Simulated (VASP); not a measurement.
# CdPtC6N6 (Fm-3m) in VASP: relaxation of the atoms with PBE

Aim: the relaxation of the atoms of CdPtC6N6 with PBE.

Everything below comes from runs of VASP 6.6.1. Logs are shortened: lines on timing, memory, paths and dates and some standing lists are left out, and cuts for length are marked.

## Step 1: The cell of the first run

The structure is cubic, space group Fm-3m (No. 225). The conventional cell has a = 10.947 Å, b = 10.947 Å, c = 10.947 Å, α = 90.00°, β = 90.00°, γ = 90.00°. Within 3.1 Å of Cd (site symmetry m-3m) lie 6 N at 2.35 Å. Within 2.7 Å of Pt (site symmetry m-3m) lie 6 C at 2.04 Å. Within 1.5 Å of C (site symmetry 4mm) lie 1 N at 1.09 Å. N (site symmetry 4mm) has 1 C at 1.09 Å within 1.5 Å.

## Step 2: Relaxation of the atoms, PBE

File INCAR:

```
  ALGO = Normal
  EDIFF = 1E-7
  EDIFFG = -0.02
  ENCUT = 520
  GGA = PE
  GGA_COMPAT = False
  IBRION = 2
  ISIF = 2
  ISMEAR = -1
  KPAR = 4
  LASPH = True
  LCHARG = False
  LREAL = False
  LWAVE = False
  NELM = 120
  NELMIN = 4
  NSW = 80
  PREC = Accurate
  SIGMA = 0.05
```

File KPOINTS:

```
k-points
0
Gamma
  5 5 5
```

File POSCAR:

```
CdPtC6N6
1.0
    0.0000000000      5.4737000000      5.4737000000
    5.4737000000      0.0000000000      5.4737000000
    5.4737000000      5.4737000000      0.0000000000
Cd Pt C N
1 1 6 6
Direct
    0.5000000000      0.5000000000      0.5000000000
    0.0000000000      0.0000000000      0.0000000000
    0.1861000000      0.1861000000      0.8139000000
    0.8139000000      0.8139000000      0.1861000000
    0.8139000000      0.1861000000      0.1861000000
    0.1861000000      0.8139000000      0.8139000000
    0.1861000000      0.8139000000      0.1861000000
    0.8139000000      0.1861000000      0.8139000000
    0.2857000000      0.2857000000      0.7143000000
    0.7143000000      0.7143000000      0.2857000000
    0.7143000000      0.2857000000      0.2857000000
    0.2857000000      0.7143000000      0.7143000000
    0.2857000000      0.7143000000      0.2857000000
    0.7143000000      0.2857000000      0.7143000000
```

Potentials or basis: VASP PAW PBE potentials, release 64 (Cd, Pt, C, N).

Run with:

```
$ cat potpaw_PBE.64/Cd/POTCAR potpaw_PBE.64/Pt/POTCAR potpaw_PBE.64/C/POTCAR potpaw_PBE.64/N/POTCAR > POTCAR
$ mpirun -np 4 vasp_std > vasp.out
```

OUTCAR:

```text
EDIFF = 1E-7
   EDIFFG = -0.02
   ENCUT = 520
   GGA = PE
   IBRION = 2
   ISIF = 2
   ISMEAR = -1
   LASPH = True
   LREAL = False
   NELM = 120
   NELMIN = 4
   NSW = 80
   PREC = Accurate

 ion  position               nearest neighbor table
   1  0.500  0.500  0.500-   9 2.35  10 2.35  11 2.35  12 2.35  13 2.35  14 2.35
   2  0.000  0.000  0.000-   3 2.04   4 2.04   5 2.04   6 2.04   7 2.04   8 2.04
   3  0.186  0.186  0.814-   9 1.09   2 2.04
   4  0.814  0.814  0.186-  10 1.09   2 2.04
   5  0.814  0.186  0.186-  11 1.09   2 2.04
   6  0.186  0.814  0.814-  12 1.09   2 2.04
   7  0.186  0.814  0.186-  13 1.09   2 2.04
   8  0.814  0.186  0.814-  14 1.09   2 2.04
   9  0.286  0.286  0.714-   3 1.09   1 2.35
  10  0.714  0.714  0.286-   4 1.09   1 2.35
  11  0.714  0.286  0.286-   5 1.09   1 2.35
  12  0.286  0.714  0.714-   6 1.09   1 2.35
  13  0.286  0.714  0.286-   7 1.09   1 2.35
  14  0.714  0.286  0.714-   8 1.09   1 2.35

  LATTYP: Found a face centered cubic cell.
 ALAT       =    10.9474000000

  Lattice vectors:

 A1 = (   0.0000000000,   5.4737000000,   5.4737000000)
 A2 = (   5.4737000000,   0.0000000000,   5.4737000000)
 A3 = (   5.4737000000,   5.4737000000,   0.0000000000)

Analysis of symmetry for initial positions (statically):
=====================================================================
 Subroutine PRICEL returns:
 Original cell was already a primitive cell.

 Routine SETGRP: Setting up the symmetry group for a
 face centered cubic supercell.

 Subroutine GETGRP returns: Found 48 space group operations
 (whereof 48 operations were pure point group operations)
 out of a pool of 48 trial point group operations.

The static configuration has the point symmetry O_h .

Analysis of symmetry for dynamics (positions and initial velocities):
=====================================================================
 Subroutine PRICEL returns:
 Original cell was already a primitive cell.

 Routine SETGRP: Setting up the symmetry group for a
 face centered cubic supercell.

 Subroutine GETGRP returns: Found 48 space group operations
 (whereof 48 operations were pure point group operations)
 out of a pool of 48 trial point group operations.

The dynamic configuration has the point symmetry O_h .

 Subroutine INISYM returns: Found 48 space group operations
 (whereof 48 operations are pure point group operations),
 and found     1 'primitive' translations

----------------------------------------------------------------------------------------

                                     Primitive cell

  volume of cell :     327.9993

  direct lattice vectors                    reciprocal lattice vectors
     0.000000000  5.473700000  5.473700000    -0.091345890  0.091345890  0.091345890
     5.473700000  0.000000000  5.473700000     0.091345890 -0.091345890  0.091345890
     5.473700000  5.473700000  0.000000000     0.091345890  0.091345890 -0.091345890

  length of vectors
     7.740980776  7.740980776  7.740980776     0.158215723  0.158215723  0.158215723

  position of ions in fractional coordinates (direct lattice)
     0.500000000  0.500000000  0.500000000
     0.000000000  0.000000000  0.000000000
     0.186100000  0.186100000  0.813900000
     0.813900000  0.813900000  0.186100000
     0.813900000  0.186100000  0.186100000
     0.186100000  0.813900000  0.813900000
     0.186100000  0.813900000  0.186100000
     0.813900000  0.186100000  0.813900000
     0.285700000  0.285700000  0.714300000
     0.714300000  0.714300000  0.285700000
     0.714300000  0.285700000  0.285700000
     0.285700000  0.714300000  0.714300000
     0.285700000  0.714300000  0.285700000
     0.714300000  0.285700000  0.714300000

  ion indices of the primitive-cell ions
   primitive index   ion index
                 1           1
                 2           2
                 3           3
                 4           4
                 5           5
                 6           6
                 7           7
                 8           8
                 9           9
                10          10
                11          11
                12          12
                13          13
                14          14

----------------------------------------------------------------------------------------

 KPOINTS: k-points

Automatic generation of k-mesh.
 Grid dimensions read from file:
 generate k-points for:    5    5    5

 Generating k-lattice:

  Cartesian coordinates                     Fractional coordinates (reciprocal lattice)
    -0.018269178  0.018269178  0.018269178     0.200000000  0.000000000  0.000000000
     0.018269178 -0.018269178  0.018269178     0.000000000  0.200000000  0.000000000
     0.018269178  0.018269178 -0.018269178     0.000000000  0.000000000  0.200000000

  Length of vectors
     0.031643145  0.031643145  0.031643145

  Shift w.r.t. Gamma in fractional coordinates (k-lattice)
     0.000000000  0.000000000  0.000000000

 Subroutine IBZKPT returns following result:
 ===========================================

 Found     10 irreducible k-points:

 Following reciprocal coordinates:
            Coordinates               Weight
  0.000000  0.000000  0.000000      1.000000
  0.200000  0.000000  0.000000      8.000000
  0.400000  0.000000  0.000000      8.000000
  0.200000  0.200000  0.000000      6.000000
  0.400000  0.200000  0.000000     24.000000
 -0.400000  0.200000  0.000000     24.000000
 -0.200000  0.200000  0.000000     12.000000
  0.400000  0.400000  0.000000      6.000000
 -0.400000  0.400000  0.000000     12.000000
 -0.400000  0.400000  0.200000     24.000000
   k-points           NKPTS =     10   k-points in BZ     NKDIM =     10   number of bands    NBANDS=     46
   number of dos      NEDOS =    301   number of ions     NIONS =     14
   total plane-waves  NPLWV = 216000
   dimension x,y,z NGX =    60 NGY =   60 NGZ =   60
   dimension x,y,z NGXF=   120 NGYF=  120 NGZF=  120
   ions per type =               1   1   6   6
   NGX,Y,Z   is equivalent  to a cutoff of  12.89, 12.89, 12.89 a.u.
   NGXF,Y,Z  is equivalent  to a cutoff of  25.77, 25.77, 25.77 a.u.
 SYSTEM =  unknown system
   PREC   = accura    normal or accurate (medium, high low for compatibility)
   ISTART =      0    job   : 0-new  1-cont  2-samecut
   ICHARG =      2    charge: 1-file 2-atom 10-const
   ISPIN  =      1    spin polarized calculation?
   LNONCOLLINEAR =      F non collinear calculations
   LSORBIT =      F    spin-orbit coupling
   LASPH  =      T    aspherical Exc in radial PAW
   ENCUT  =  520.0 eV  38.22 Ry    6.18 a.u.  14.39 14.39 14.39*2*pi/ulx,y,z
   NELM   =    120;   NELMIN=  4; NELMDL= -5     # of ELM steps
   EDIFF  = 0.1E-06   stopping-criterion for ELM
   LREAL  =      F    real-space projection
   EDIFFG = -.2E-01   stopping-criterion for IOM
   NSW    =     80    number of steps for IOM
   IBRION =      2    ionic relax: 0-MD 1-quasi-New 2-CG
   NFREE  =      1    steps in history (QN), initial steepest desc. (CG)
   ISIF   =      2    stress and relaxation
   ISYM   =      2    0-nonsym 1-usesym 2-fastsym
   POTIM  = 0.5000    time-step for ionic-motion
   TEBEG  =    0.0;   TEEND  =   0.0 temperature during run
   PSTRESS=    0.0 pullay stress
   NELECT =      76.0000    total number of electrons
   NUPDOWN=      -1.0000    fix difference up-down
   EMIN   =  10.00;   EMAX   =-10.00  energy-range for DOS
   EFERMI =   0.00;   METHOD = LEGACY
   ISMEAR =    -1;   SIGMA  =   0.05  broadening in eV -4-tet -1-fermi 0-gaus
   EFERMI_NEDOS =   21; number of points for ismear=-14 and -15
   IALGO  =     38    algorithm
   IMIX   =      4    mixing-type and parameters
     AMIX     =   0.40;   BMIX     =  1.00
     AMIX_MAG =   1.60;   BMIX_MAG =  1.00
  volume/ion in A,a.u.               =      23.43       158.10
  Fermi-wavevector in a.u.,A,eV,Ry     =   1.005515  1.900147 13.756301  1.011060
  Thomas-Fermi vector in A             =   2.138199
   LORBIT       =      0    0 simple, 1 ext, 2 COOP (PROOUT), +10 PAW based schemes
   GGA     = PE    functional components
   LHFCALC =     F    Hartree Fock is set to
   AEXX    =    0.0000 exact exchange contribution
   IVDW    =     0    specifies the selected vdW correction
   LEPSILON=     F    determine dielectric tensor
   LRPA    =     F    only Hartree local field effects (RPA)
 conjugate gradient relaxation of ions
 non-spin polarized calculation
  energy-cutoff  :      520.00
  volume of cell :      328.00
 maximum number of plane-waves:      8864
 NGX is ok and might be reduce to    60
   NGX = 29   NGY = 29   NGZ = 29

--------------------------------------- Ionic step        1  -------------------------------------------

 number of electron      76.0000002 magnetization

 Free energy of the ion-electron system (eV)
  ---------------------------------------------------
  ext. energy  EPLUGINS =         0.00000000
  ---------------------------------------------------
  free energy    TOTEN  =      -105.30036070 eV

  energy without entropy =     -105.30036070  energy(sigma->0) =     -105.30036070

------------------------ aborting loop because EDIFF is reached ----------------------------------------

  FORCE on cell =-STRESS in cart. coord.  units (eV):
  Direction    XX          YY          ZZ          XY          YZ          ZX
  --------------------------------------------------------------------------------------
  -------------------------------------------------------------------------------------
  Total       22.2738131     22.2738131     22.2738131     -0.0000000      0.0000000      0.0000000
  in kB      108.8008239    108.8008239    108.8008239     -0.0000000      0.0000000      0.0000000
  external PRESSURE =     108.8008239 kB  Pullay stress =       0.0000000 kB
[... 125 lines left out ...]
  FREE ENERGIE OF THE ION-ELECTRON SYSTEM (eV)
  ---------------------------------------------------
  free  energy   TOTEN  =       -91.1644204362 eV

  energy  without entropy=      -91.1644204361  energy(sigma->0) =      -91.16442044

[... ionic steps 4 to 7 ...]

--------------------------------------- Ionic step        8  -------------------------------------------

 number of electron      76.0000008 magnetization

------------------------ aborting loop because EDIFF is reached ----------------------------------------

  FORCE on cell =-STRESS in cart. coord.  units (eV):
  Direction    XX          YY          ZZ          XY          YZ          ZX
  --------------------------------------------------------------------------------------
  -------------------------------------------------------------------------------------
  Total        4.2737232      4.2737232      4.2737232      0.0000000      0.0000000     -0.0000000
  in kB       20.8758419     20.8758419     20.8758419      0.0000000      0.0000000     -0.0000000
  external PRESSURE =      20.8758419 kB  Pullay stress =       0.0000000 kB
[... 81 lines left out ...]
  energy  without entropy=     -107.4708185229  energy(sigma->0) =     -107.47081852

--------------------------------------- Ionic step       10  -------------------------------------------

 number of electron      76.0000008 magnetization

 Free energy of the ion-electron system (eV)
  ---------------------------------------------------
  ext. energy  EPLUGINS =         0.00000000
  ---------------------------------------------------
  free energy    TOTEN  =      -107.47098442 eV

  energy without entropy =     -107.47098442  energy(sigma->0) =     -107.47098442

 E-fermi :  -2.9742     XC(G=0):  -6.4519

 val. band max:       -4.1331854514   @ k =  -0.4000   0.2000   0.0000
 cond. band min:       1.2288325412   @ k =   0.4000   0.4000   0.0000
 fundamental gap:      5.3620179927
 Fermi energy:        -2.9742356735

 k-point     1 :       0.0000    0.0000    0.0000
  band No.  band energies     occupation
      1     -19.4373      2.00000
      2     -19.2724      2.00000
      3     -19.2724      2.00000
      4     -19.2724      2.00000
      5     -19.2458      2.00000
      6     -19.2458      2.00000
[... 520 lines left out ...]
  FREE ENERGIE OF THE ION-ELECTRON SYSTEM (eV)
  ---------------------------------------------------
  free  energy   TOTEN  =      -107.4709844172 eV

  energy  without entropy=     -107.4709844171  energy(sigma->0) =     -107.47098442

 reached required accuracy - stopping structural energy minimisation
```

It took 14 min on 4 MPI ranks of Intel Xeon Platinum 8259CL at 2.50GHz (Skylake/Cascade Lake), shared host; peak memory 0.66 GiB.

Results:

```yaml
Free_energy: -107.4710 eV
Pressure_after_relaxing: 1.6 GPa
Largest_force_after_relaxing: 0.015 eV/Å
Band_gap_on_the_k_mesh: 5.36 eV (least direct gap 5.52 eV)
```

Forces in eV/Å, atoms in the order of the input:
```
Cd   0.000  0.000  0.000
Pt   0.000  0.000  0.000
C    0.000  0.000  0.006
C    0.000  0.000 -0.006
C    0.006  0.000  0.000
C   -0.006  0.000  0.000
C    0.000  0.006  0.000
C    0.000 -0.006  0.000
N    0.000  0.000  0.015
N    0.000  0.000 -0.015
N    0.015  0.000  0.000
N   -0.015  0.000  0.000
N    0.000  0.015  0.000
N    0.000 -0.015  0.000
```

Final structure:
```xyz
14
Lattice="0.0000 5.4737 5.4737 5.4737 0.0000 5.4737 5.4737 5.4737 0.0000" Properties=species:S:1:pos:R:3 pbc="T T T"
Cd    5.4737    5.4737    5.4737
Pt    0.0000    0.0000    0.0000
C     5.4737    5.4737    2.0024
C     5.4737    5.4737    8.9450
C     2.0024    5.4737    5.4737
C     8.9450    5.4737    5.4737
C     5.4737    2.0024    5.4737
C     5.4737    8.9450    5.4737
N     5.4737    5.4737    3.1630
N     5.4737    5.4737    7.7844
N     3.1630    5.4737    5.4737
N     7.7844    5.4737    5.4737
N     5.4737    3.1630    5.4737
N     5.4737    7.7844    5.4737
```

Levels at points of the mesh, in eV from the valence-band top:
| k point | band 35 | band 36 | band 37 | band 38 | band 39 | band 40 | band 41 | band 42 |
| --- | --- | --- | --- | --- | --- | --- | --- | --- |
| (0.00, 0.00, 0.00) | -0.59 | -0.53 | -0.53 | -0.53 | 5.70 | 5.70 | 6.50 | 6.50 |

Caveat: spin-orbit coupling is left out, which moves the levels of the heavy elements; an odd mesh through Γ misses points on the zone boundary, where band edges can lie.
